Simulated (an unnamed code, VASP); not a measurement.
# Zr3S2: VASP beside the unnamed code

```xyz
5
Lattice="2.8952 1.6716 3.4804 -2.8952 1.6716 3.4804 0.0000 -3.3431 3.4804" Properties=species:S:1:pos:R:3 pbc="T T T"
Zr   -1.9565    0.0000    5.2206
Zr    0.9783   -1.6944    5.2206
Zr    0.9783    1.6944    5.2206
S     0.0000    0.0000    3.4954
S     0.0000    0.0000    6.9457
```

Alike in both runs: task single point; functional PBE; k mesh 12 × 12 × 12; occupations gaussian, width 0.15 eV; no spin polarisation.

|  | VASP | unnamed code |
| --- | --- | --- |
| version | VASP 6.6.1 | unnamed code |
| potentials or method | VASP PAW PBE potentials, release 64 (Zr_sv, S) | scalar-relativistic, plane waves, PAW |
| plane-wave cutoff (eV) | 520 | 420 |
| valence electrons in the cell | 48 | 48 |

|  | VASP | unnamed code | unnamed code less VASP |
| --- | --- | --- | --- |
| gap on the k mesh at the Fermi level (eV) | none | none | - |
| pressure (GPa) | 0.0 | 0.0 | -0.02 |

A gap of «none» marks a metal or a gap that the smearing closes. With one functional, cell and mesh, what is left measures potentials, basis and numerics.

Run times:

|  | VASP | unnamed code |
| --- | --- | --- |
| wall time | not given | 44 s |
| run on | 1 core | 1 thread |
| processor | virtual AMD Turin | Intel Xeon Platinum 8488C (Sapphire Rapids) |
| launch command | `mpirun -np 1 vasp_std > vasp.out` | `dft run input.yaml --threads 1 --pin off --max-ram 2560MiB --backend cpu --events-out ev --progress --plain --runs-dir out` |

Each time is that of a single run on a host shared with other jobs, which can slow it. A run may also have computed things that aren't shown. The unnamed code was a development build.
